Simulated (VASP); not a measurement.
Crystal: BaH.

```xyz
4
Lattice="4.8196 -0.0025 0.0267 2.4127 -5.6984 0.0700 -0.0216 0.0386 -3.8276" Properties=species:S:1:pos:R:3 pbc="T T T"
H     4.6059   -5.2966   -0.8727
H     2.4248   -0.3944   -2.8707
Ba    4.8661   -1.9988   -0.7829
Ba    2.3766   -4.1799   -2.8585
```

```yaml
Program: VASP 6.6.1
Task: relaxation of cell and atoms
Functional: LDA
Potentials_or_basis: VASP PAW LDA potentials, release 64 (H, Ba_sv)
Cutoff: 500 eV
k_mesh: 4 × 3 × 5, shifted
Occupations: fermi-dirac, width 0.1 eV
Spin: no spin polarisation
```

At the start: pressure -2.4 GPa; volume 26.27 Å³/atom.

How do energy, volume and symmetry change on relaxing?

Over 39 steps the energy falls by 642.7 meV/atom and the volume is 25.05 Å³/atom (-4.7 %); space group P1 (No. 1, to 0.1 Å) before, P2_1/m (No. 11, to 0.1 Å).

The path:
| step | energy change (eV) | largest force (eV/Å) | pressure (GPa) | volume (Å³) |
| --- | --- | --- | --- | --- |
| 1 | 0.0000 | 1.2324 | -2.36 | 105.08 |
| 2 | -0.5904 | 1.1695 | -1.95 | 99.09 |
| 3 | -1.3598 | 1.0538 | 4.48 | 80.02 |
| 4 | -1.4124 | 0.8840 | 2.29 | 83.99 |
| 5 | -1.4122 | 0.9243 | 2.87 | 82.85 |
| 6 | -1.6310 | 0.7317 | 1.47 | 87.68 |
| 7 | -1.7770 | 0.4346 | -0.36 | 95.16 |
| 8 | -1.8979 | 0.2807 | -0.55 | 95.10 |
| 9 | -2.1279 | 0.2984 | -0.43 | 93.93 |
| 10 | -2.1314 | 0.3974 | -0.14 | 93.35 |
| 11 | -2.1639 | 0.4057 | 0.69 | 92.36 |
| 12 | -2.1736 | 0.3608 | 0.33 | 92.75 |
| 13 | -2.2173 | 0.2887 | -0.24 | 94.32 |
| 14 | -2.2297 | 0.2268 | -0.64 | 95.73 |
| 15 | -2.2631 | 0.2005 | 0.01 | 93.43 |
| 16 | -2.2739 | 0.2869 | 0.80 | 91.18 |
| 17 | -2.3001 | 0.2981 | 0.73 | 91.99 |
| 18 | -2.3128 | 0.4630 | 0.86 | 93.82 |
| 19 | -2.3189 | 0.3304 | 0.75 | 93.14 |
| 20 | -2.3637 | 0.3143 | 0.24 | 96.08 |
| 21 | -2.4385 | 0.2725 | -0.94 | 104.84 |
| 22 | -2.4871 | 0.2481 | -0.55 | 104.34 |
| 23 | -2.4979 | 0.2598 | -0.27 | 103.92 |
| 24 | -2.5123 | 0.2104 | -0.08 | 102.72 |
| 25 | -2.5249 | 0.1446 | 0.42 | 100.12 |
| 26 | -2.5354 | 0.1026 | 0.08 | 101.04 |
| 27 | -2.5390 | 0.1214 | -0.23 | 101.95 |
| 28 | -2.5454 | 0.1036 | -0.09 | 101.19 |
| 29 | -2.5497 | 0.0779 | 0.18 | 99.84 |
| 30 | -2.5530 | 0.0523 | 0.00 | 100.61 |
| 31 | -2.5539 | 0.0335 | -0.14 | 101.23 |
| 32 | -2.5570 | 0.0367 | 0.03 | 100.72 |
| 33 | -2.5577 | 0.0670 | 0.17 | 100.31 |
| 34 | -2.5601 | 0.0702 | 0.10 | 100.58 |
| 35 | -2.5643 | 0.0815 | -0.10 | 101.35 |
| 36 | -2.5647 | 0.0856 | -0.18 | 101.65 |
| 37 | -2.5679 | 0.0665 | -0.09 | 101.02 |
| 38 | -2.5696 | 0.0426 | 0.03 | 100.12 |
| 39 | -2.5710 | 0.0281 | -0.02 | 100.19 |

Final structure:
```yaml
crystal:
  lattice:
    - [3.79016, -0.54431, 0.00549]
    - [2.76390, -7.35841, 0.01305]
    - [0.00513, 0.00200, -3.79731]
  atoms:
    - { symbol: H, position: [0.39625, 0.87316, 0.24794] }
    - { symbol: H, position: [0.56367, 0.17456, 0.74156] }
    - { symbol: Ba, position: [0.98786, 0.25373, 0.24513] }
    - { symbol: Ba, position: [0.97360, 0.79415, 0.74642] }
```

Caveat: the k points lie up to 0.42 Å⁻¹ apart in the final cell, too coarse for converged energies and pressures of a metal; a cell axis changed by over 15 % at a fixed basis, so the end point is rough.

Time and hardware: the LDA cell relaxation behind this (4 atoms in its input) needed 14 min of wall time on one MPI rank of Intel Xeon Platinum 8375C (Ice Lake). Launch command: `mpirun -np 1 vasp_std > vasp.out`. The host was shared, so the time is rough.
